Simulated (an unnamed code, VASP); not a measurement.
## SnTeO4 in VASP and in the unnamed code

```xyz
12
Lattice="4.3906 0.0000 0.0000 0.0000 7.2073 0.0000 -1.4193 0.0000 5.9168" Properties=species:S:1:pos:R:3 pbc="T T T"
Sn   -0.2956    5.0854    2.7320
Sn    3.2669    1.4818    3.1848
Te    0.9067    0.1534    5.4312
Te    2.0647    3.7570    0.4856
O     0.5869    5.6441    4.5838
O     1.2713    1.2103    3.8424
O     3.8719    4.3692    0.7402
O     3.6412    6.9614    2.2468
O     1.7001    4.8139    2.0745
O     2.3844    2.0404    1.3330
O    -0.6699    3.3577    3.6701
O    -0.9005    0.7656    5.1767
```

Change from the starting cell: the structure that the rattled cell fell into.

Alike in both runs: functional PBE; k mesh 4 × 4 × 4; occupations gaussian, width 0.1 eV; no spin polarisation.

The unnamed code relaxed the structure, and its values are those at the end. VASP's run is a single point on that final structure, the one shown.

|  | VASP | unnamed code |
| --- | --- | --- |
| version | VASP 6.6.1 | unnamed code |
| potentials or method | VASP PAW PBE potentials, release 64 (Sn_d, Te, O) | scalar-relativistic, plane waves, PAW |
| plane-wave cutoff (eV) | 520 | 420 |
| valence electrons in the cell | 88 | 108 |

```csv
,VASP,unnamed code,unnamed code less VASP
gap on the k mesh at the Fermi level (eV),2.57,2.58,+0.012
least direct gap on the mesh (eV),2.57,2.58,+0.012
pressure (GPa),0.2,0.0,-0.16
rms of the force components (eV/Å),0.033,0.012,-0.0211
```

The functional is the same, so the differences come from potentials, cutoffs and numerics. VASP's potentials hold 88 valence electrons a cell and the unnamed code's 108, so a difference there can come from the potentials and not from the codes.

Spin-orbit coupling is off throughout.

Run times:

|  | VASP | unnamed code |
| --- | --- | --- |
| wall time | not given | 30 s |
| run on | 1 core | 1 thread |
| processor | Intel Xeon Platinum 8488C (Sapphire Rapids) | Intel Xeon 6975P-C (Granite Rapids) |
| launch command | `mpirun -np 1 vasp_std > vasp.out` | `dft run input.yaml --threads 1 --pin off --max-ram 2560MiB --backend cpu --events-out ev --progress --plain --runs-dir out` |

Each run was timed once on a host shared with other jobs, which can slow it. The unnamed code's time covers its whole relaxation, of 2 steps. The unnamed code was a development build.
